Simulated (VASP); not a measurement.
# TaBAsS2 (an interface model) in VASP: single point with PBE+D3(BJ)

Aim: the single point of TaBAsS2 (an interface model) with PBE+D3(BJ).

Program: VASP 6.6.1. These are calculated values, not measurements. Logs are shortened: lines on timing, memory, paths and dates and some standing lists are left out, and cuts for length are marked.

## (1) The cell of the first run

The cell holds layers of an interface, 5 atoms: a = 3.343 Å, b = 3.343 Å, c = 21.320 Å, α = 90.00°, β = 90.00°, γ = 120.00°.

## (2) Single point, PBE+D3(BJ)

Contents of INCAR:

```
PREC     = Accurate       # precision mode
ENCUT    = 420            # plane-wave cutoff, eV
EDIFF    = 1E-6           # SCF threshold, eV
ISMEAR   = 0              # smearing method
SIGMA    = 0.04           # smearing width, eV
LREAL    = False          # projectors in reciprocal space
LASPH    = True           # aspherical terms in the spheres
NELM     = 120            # most SCF steps
ALGO     = Normal         # electronic algorithm
ISIF     = 2              # what is computed and relaxed
LWAVE    = False          # write WAVECAR
LCHARG   = False          # write CHGCAR
LDIPOL   = True         
IDIPOL   = 3            
DIPOL    = 0.5 0.5 0.514
GGA      = PE             # functional
IVDW     = 12             # dispersion correction
NBANDS   = 24             # bands
GGA_COMPAT= False        
NELMDL   = -8
```

Contents of KPOINTS:

```
regular mesh
0
Gamma
  12 12 1
```

Contents of POSCAR:

```
TaBAsS2
1.0
    3.3434424891      0.0000000000      0.0000000000
   -1.6717212445      2.8955061317      0.0000000000
    0.0000000000      0.0000000000     21.3200000000
S Ta B As
2 1 1 1
Direct
    0.6666666667      0.3333333333      0.3523835314
    0.6666666667      0.3333333333      0.4983623370
    0.3333333333      0.6666666667      0.4254231737
    0.0000000000      0.0000000000      0.6484598217
    0.3333333333      0.6666666667      0.6466656952
```

Potentials or basis: VASP PAW PBE potentials, release 64 (S, Ta_pv, B, As).

Command:

```
$ cat potpaw_PBE.64/S/POTCAR potpaw_PBE.64/Ta_pv/POTCAR potpaw_PBE.64/B/POTCAR potpaw_PBE.64/As/POTCAR > POTCAR
$ mpirun -np 1 vasp_std > vasp.out
```

OUTCAR:

```text
PREC = Accurate
   ENCUT = 420
   EDIFF = 1E-6
   ISMEAR = 0
   LREAL = False
   LASPH = True
   NELM = 120
   ISIF = 2
   GGA = PE
   IVDW = 12
   NELMDL = -8
 IVDW          = 12

 ion  position               nearest neighbor table
   1  0.667  0.333  0.352-   3 2.48   3 2.48   3 2.48
   2  0.667  0.333  0.498-   3 2.48   3 2.48   3 2.48
   3  0.333  0.667  0.425-   2 2.48   2 2.48   2 2.48   1 2.48   1 2.48   1 2.48
   4  0.000  0.000  0.648-   5 1.93   5 1.93   5 1.93
   5  0.333  0.667  0.647-   4 1.93   4 1.93   4 1.93

  LATTYP: Found a hexagonal cell.
 ALAT       =     3.3434424891
 C/A-ratio  =     6.3766612016

  Lattice vectors:

 A1 = (   3.3434424891,   0.0000000000,   0.0000000000)
 A2 = (  -1.6717212445,   2.8955061317,   0.0000000000)
 A3 = (   0.0000000000,   0.0000000000,  21.3200000000)

Analysis of symmetry for initial positions (statically):
=====================================================================
 Subroutine PRICEL returns:
 Original cell was already a primitive cell.

 Routine SETGRP: Setting up the symmetry group for a
 hexagonal supercell.

 Subroutine GETGRP returns: Found  6 space group operations
 (whereof  6 operations were pure point group operations)
 out of a pool of 24 trial point group operations.

The static configuration has the point symmetry C_3v.

Analysis of symmetry for dynamics (positions and initial velocities):
=====================================================================
 Subroutine PRICEL returns:
 Original cell was already a primitive cell.

 Routine SETGRP: Setting up the symmetry group for a
 hexagonal supercell.

 Subroutine GETGRP returns: Found  6 space group operations
 (whereof  6 operations were pure point group operations)
 out of a pool of 24 trial point group operations.

The dynamic configuration has the point symmetry C_3v.

 Subroutine INISYM returns: Found  6 space group operations
 (whereof  6 operations are pure point group operations),
 and found     1 'primitive' translations

----------------------------------------------------------------------------------------

                                     Primitive cell

  volume of cell :     206.3980

  direct lattice vectors                    reciprocal lattice vectors
     3.343442489  0.000000000  0.000000000     0.299092927  0.172681382  0.000000000
    -1.671721245  2.895506132  0.000000000     0.000000000  0.345362764  0.000000000
     0.000000000  0.000000000 21.320000000     0.000000000  0.000000000  0.046904315

  length of vectors
     3.343442489  3.343442489 21.320000000     0.345362764  0.345362764  0.046904315

  position of ions in fractional coordinates (direct lattice)
     0.666666667  0.333333333  0.352383531
     0.666666667  0.333333333  0.498362337
     0.333333333  0.666666667  0.425423174
     0.000000000  0.000000000  0.648459822
     0.333333333  0.666666667  0.646665695

  ion indices of the primitive-cell ions
   primitive index   ion index
                 1           1
                 2           2
                 3           3
                 4           4
                 5           5

----------------------------------------------------------------------------------------

 KPOINTS: regular mesh

Automatic generation of k-mesh.
 Grid dimensions read from file:
 generate k-points for:   12   12    1

 Generating k-lattice:

  Cartesian coordinates                     Fractional coordinates (reciprocal lattice)
     0.024924411  0.014390115  0.000000000     0.083333333  0.000000000  0.000000000
     0.000000000  0.028780230  0.000000000     0.000000000  0.083333333  0.000000000
     0.000000000  0.000000000  0.046904315     0.000000000  0.000000000  1.000000000

  Length of vectors
     0.028780230  0.028780230  0.046904315

  Shift w.r.t. Gamma in fractional coordinates (k-lattice)
     0.000000000  0.000000000  0.000000000

 Subroutine IBZKPT returns following result:
 ===========================================

 Found     19 irreducible k-points:

 Following reciprocal coordinates:
            Coordinates               Weight
  0.000000  0.000000  0.000000      1.000000
  0.083333  0.000000  0.000000      6.000000
  0.166667  0.000000  0.000000      6.000000
  0.250000  0.000000  0.000000      6.000000
  0.333333  0.000000  0.000000      6.000000
  0.416667  0.000000  0.000000      6.000000
[... 11 lines left out ...]
  0.333333  0.250000  0.000000     12.000000
  0.333333  0.333333  0.000000      2.000000
   k-points           NKPTS =     19   k-points in BZ     NKDIM =     19   number of bands    NBANDS=     24
   number of dos      NEDOS =    301   number of ions     NIONS =      5
   total plane-waves  NPLWV =  82944
   dimension x,y,z NGX =    24 NGY =   24 NGZ =  144
   dimension x,y,z NGXF=    48 NGYF=   48 NGZF=  288
   ions per type =               2   1   1   1
   NGX,Y,Z   is equivalent  to a cutoff of  11.93, 11.93, 11.23 a.u.
   NGXF,Y,Z  is equivalent  to a cutoff of  23.87, 23.87, 22.46 a.u.
 SYSTEM =  unknown system
   PREC   = accura    normal or accurate (medium, high low for compatibility)
   ISTART =      0    job   : 0-new  1-cont  2-samecut
   ICHARG =      2    charge: 1-file 2-atom 10-const
   ISPIN  =      1    spin polarized calculation?
   LNONCOLLINEAR =      F non collinear calculations
   LSORBIT =      F    spin-orbit coupling
   LASPH  =      T    aspherical Exc in radial PAW
   ENCUT  =  420.0 eV  30.87 Ry    5.56 a.u.   5.59  5.59 35.63*2*pi/ulx,y,z
   NELM   =    120;   NELMIN=  2; NELMDL= -8     # of ELM steps
   EDIFF  = 0.1E-05   stopping-criterion for ELM
   LREAL  =      F    real-space projection
   EDIFFG = 0.1E-04   stopping-criterion for IOM
   NSW    =      0    number of steps for IOM
   IBRION =     -1    ionic relax: 0-MD 1-quasi-New 2-CG
   NFREE  =      0    steps in history (QN), initial steepest desc. (CG)
   ISIF   =      2    stress and relaxation
   ISYM   =      2    0-nonsym 1-usesym 2-fastsym
   POTIM  = 0.5000    time-step for ionic-motion
   TEBEG  =    0.0;   TEEND  =   0.0 temperature during run
   PSTRESS=    0.0 pullay stress
   NELECT =      31.0000    total number of electrons
   NUPDOWN=      -1.0000    fix difference up-down
   EMIN   =  10.00;   EMAX   =-10.00  energy-range for DOS
   EFERMI =   0.00;   METHOD = LEGACY
   ISMEAR =     0;   SIGMA  =   0.04  broadening in eV -4-tet -1-fermi 0-gaus
   EFERMI_NEDOS =   21; number of points for ismear=-14 and -15
   IALGO  =     38    algorithm
   IMIX   =      4    mixing-type and parameters
     AMIX     =   0.40;   BMIX     =  1.00
     AMIX_MAG =   1.60;   BMIX_MAG =  1.00
  volume/ion in A,a.u.               =      41.28       278.57
  Fermi-wavevector in a.u.,A,eV,Ry     =   0.870216  1.644469 10.303355  0.757275
  Thomas-Fermi vector in A             =   1.989149
   LORBIT       =      0    0 simple, 1 ext, 2 COOP (PROOUT), +10 PAW based schemes
   GGA     = PE    functional components
   LHFCALC =     F    Hartree Fock is set to
   AEXX    =    0.0000 exact exchange contribution
   IVDW    =    12    specifies the selected vdW correction
   LEPSILON=     F    determine dielectric tensor
   LRPA    =     F    only Hartree local field effects (RPA)
 non-spin polarized calculation
 Gauss-broadening in eV      SIGMA  =   0.04
  energy-cutoff  :      420.00
  volume of cell :      206.40
 maximum number of plane-waves:      4083
 NGX is ok and might be reduce to    24
   NGX = 11   NGY = 11   NGZ = 71

 dipolmoment           0.000000      0.000000      0.110873 electrons x Angstroem

 number of electron      30.9999999 magnetization

 dipolmoment           0.000000      0.000000     -0.043812 electrons x Angstroem

 Free energy of the ion-electron system (eV)
  ---------------------------------------------------
  ext. energy  EPLUGINS =         0.00000000
  ---------------------------------------------------
  free energy    TOTEN  =       -33.81936046 eV

  energy without entropy =      -33.81716364  energy(sigma->0) =      -33.81826205

 E-fermi :  -1.1547     XC(G=0):  -4.9850

 val. band max:       -1.2340229088   @ k =   0.1667   0.1667   0.0000
 cond. band min:      -1.1531880756   @ k =   0.2500   0.0000   0.0000
 fundamental gap:      0.0808348332
 Fermi energy:        -1.1546799551

 k-point     1 :       0.0000    0.0000    0.0000
  band No.  band energies     occupation
      1     -35.7226      2.00000
      2     -35.6180      2.00000
      3     -35.6180      2.00000
      4     -15.2633      2.00000
      5     -14.9218      2.00000
      6     -13.6474      2.00000
[... 16 lines left out ...]
     23       3.5440      0.00000
     24       4.0135      0.00000

 k-point     2 :       0.0833    0.0000    0.0000
  band No.  band energies     occupation
      1     -35.7189      2.00000
      2     -35.6378      2.00000
      3     -35.6225      2.00000
      4     -15.1668      2.00000
      5     -14.8236      2.00000
      6     -13.6180      2.00000
[... 16 lines left out ...]
     23       3.9459      0.00000
     24       4.3773      0.00000

 k-point     3 :       0.1667    0.0000    0.0000
  band No.  band energies     occupation
      1     -35.7088      2.00000
      2     -35.6914      2.00000
      3     -35.6349      2.00000
      4     -14.8920      2.00000
      5     -14.5344      2.00000
      6     -13.5348      2.00000
[... 16 lines left out ...]
     23       4.7482      0.00000
     24       5.0208      0.00000

 k-point     4 :       0.2500    0.0000    0.0000
  band No.  band energies     occupation
      1     -35.7638      2.00000
      2     -35.6950      2.00000
      3     -35.6517      2.00000
      4     -14.4866      2.00000
      5     -14.0712      2.00000
      6     -13.4119      2.00000
[... 16 lines left out ...]
     23       4.3170      0.00000
     24       5.3618      0.00000

 k-point     5 :       0.3333    0.0000    0.0000
  band No.  band energies     occupation
      1     -35.8351      2.00000
      2     -35.6812      2.00000
      3     -35.6685      2.00000
      4     -14.0393      2.00000
      5     -13.4862      2.00000
      6     -13.2573      2.00000
[... 16 lines left out ...]
     23       5.0412      0.00000
     24       5.5990      0.00000

 k-point     6 :       0.4167    0.0000    0.0000
  band No.  band energies     occupation
      1     -35.8866      2.00000
      2     -35.6808      2.00000
      3     -35.6710      2.00000
      4     -13.6785      2.00000
      5     -13.2085      2.00000
      6     -12.7830      2.00000
[... 16 lines left out ...]
     23       4.6858      0.00000
     24       6.0373      0.00000
[... 244 lines left out ...]
 k-point    16 :       0.4167    0.1667    0.0000
  band No.  band energies     occupation
      1     -35.8821      2.00000
      2     -35.7300      2.00000
      3     -35.6641      2.00000
      4     -13.4306      2.00000
      5     -13.1093      2.00000
      6     -12.2417      2.00000
[... 16 lines left out ...]
     23       4.8506      0.00000
     24       6.3970      0.00000

 k-point    17 :       0.2500    0.2500    0.0000
  band No.  band energies     occupation
      1     -35.8528      2.00000
      2     -35.7395      2.00000
      3     -35.6673      2.00000
      4     -13.5574      2.00000
      5     -13.1488      2.00000
      6     -12.5903      2.00000
[... 16 lines left out ...]
     23       5.6903      0.00000
     24       6.2584      0.00000

 k-point    18 :       0.3333    0.2500    0.0000
  band No.  band energies     occupation
      1     -35.8565      2.00000
      2     -35.7680      2.00000
      3     -35.6622      2.00000
      4     -13.3689      2.00000
      5     -13.0778      2.00000
      6     -12.1192      2.00000
[... 16 lines left out ...]
     23       5.5169      0.00000
     24       6.0367      0.00000

 k-point    19 :       0.3333    0.3333    0.0000
  band No.  band energies     occupation
      1     -35.8356      2.00000
      2     -35.8010      2.00000
      3     -35.6603      2.00000
      4     -13.3017      2.00000
      5     -13.0489      2.00000
      6     -11.9286      2.00000
[... 16 lines left out ...]
     23       5.9390      0.00000
     24       6.0083      0.00000

------------------------ aborting loop because EDIFF is reached ----------------------------------------

 vacuum level on the upper side and lower side of the slab       (xc-potential included)        -0.536         0.232

 Edisp (eV)   -1.41389

 E8    (eV) :    -0.6131

  FORCE on cell =-STRESS in cart. coord.  units (eV):
  Direction    XX          YY          ZZ          XY          YZ          ZX
  --------------------------------------------------------------------------------------
  -------------------------------------------------------------------------------------
  Total      -0.05832    -0.05832    -0.01649    -0.00000     0.00000     0.00000
  in kB      -0.45268    -0.45268    -0.12802    -0.00000     0.00000     0.00000
  external pressure =       -0.34 kB  Pullay stress =        0.00 kB

 VOLUME and BASIS-vectors are now :
 -----------------------------------------------------------------------------
  energy-cutoff  :      420.00
  volume of cell :      206.40
      direct lattice vectors                 reciprocal lattice vectors
     3.343442489  0.000000000  0.000000000     0.299092927  0.172681382  0.000000000
    -1.671721245  2.895506132  0.000000000     0.000000000  0.345362764  0.000000000
     0.000000000  0.000000000 21.320000000     0.000000000  0.000000000  0.046904315

 POSITION                                       TOTAL-FORCE (eV/Angst)
 -----------------------------------------------------------------------------------
      1.67172      0.96517      7.51282        -0.000000     -0.000000     -0.007587
      1.67172      0.96517     10.62509        -0.000000     -0.000000      0.006154
     -0.00000      1.93034      9.07002         0.000000      0.000000      0.000819
      0.00000      0.00000     13.82516         0.000000     -0.000000      0.002903
     -0.00000      1.93034     13.78691        -0.000000      0.000000     -0.002290
 -----------------------------------------------------------------------------------
    total drift:                                0.000000     -0.000000      0.000326

  FREE ENERGIE OF THE ION-ELECTRON SYSTEM (eV)
  ---------------------------------------------------
  free  energy   TOTEN  =       -35.2332525632 eV

  energy  without entropy=      -35.2310557380  energy(sigma->0) =      -35.23215415

 vacuum level on the upper side and lower side of the slab         3.844         4.633
```

Wall time 2.4 min (1 thread of Intel Xeon 8481C, shared host); peak memory 0.33 GiB.

Results:

```yaml
Free_energy: -35.2333 eV
Largest_force: 0.008 eV/Å
Band_gap_on_the_k_mesh: zero (an odd number of electrons rules out a gap without spin polarisation)
Dispersion_energy_per_atom: -0.283 eV
```

Forces in eV/Å, atoms in the order of the input:
```
S    0.000  0.000 -0.008
S    0.000  0.000  0.006
Ta   0.000  0.000  0.001
B    0.000  0.000  0.003
As   0.000  0.000 -0.002
```

Caveat: spin-orbit coupling is left out, which moves the levels of the heavy elements; an odd number of electrons without spin polarisation forces a metal; a magnetic or distorted state may lie lower.

The gap in the log of VASP goes by the Fermi energy; the results here count the filled bands.